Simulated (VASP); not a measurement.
A run of VASP 6.6.1 is set up as follows.

INCAR

```
SYSTEM = Be3Se2S
  PREC = Accurate
  ENCUT = 520
  EDIFF = 1E-6
  ISMEAR = -1
  SIGMA = 0.05
  LREAL = .False.
  LASPH = .True.
  NELM = 120
  ALGO = Normal
  ISIF = 2
  LWAVE = .False.
  LCHARG = .False.
  GGA = RP
  NBANDS = 21
  GGA_COMPAT = .False.
```

Contents of KPOINTS:

```
Automatic mesh
0
Gamma
  4 4 2
  0 0 0
```

Contents of POSCAR:

```
Be3Se2S
1.0
    2.5644110000     -2.5644110000      0.0000000000
    0.0000000000      2.5644110000     -2.5644110000
    4.9591740000      4.9591740000      4.9591740000
Be S Se
3 1 2
Direct
    0.0019030000      0.0047710000      0.0033520000
    0.3447500000      0.6751500000      0.3102180000
    0.6687390000      0.3332800000      0.6540580000
    0.9904670000      0.9986650000      0.2309360000
    0.3390450000      0.6675550000      0.5720430000
    0.6581090000      0.3278380000      0.9143250000
```

Potentials or basis: VASP PAW PBE potentials, release 64 (Be, S, Se).

The run is started by

```console
$ cat potpaw_PBE.64/Be/POTCAR potpaw_PBE.64/S/POTCAR potpaw_PBE.64/Se/POTCAR > POTCAR
$ mpirun -np 1 vasp_std > vasp.out
```

(1) Estimate the largest force.

(2) Estimate the pressure.

Results:

(1) 1.682 eV/Å.

(2) 3.4 GPa.

Caveat: the k points lie up to 0.50 Å⁻¹ apart; the PAW data sets were made with another functional, which shifts forces and pressure a little.

The RPBE single point behind this (6 atoms in its input) took 37 s of wall time on one MPI rank of Intel Xeon 8481C. The host was shared with other jobs.
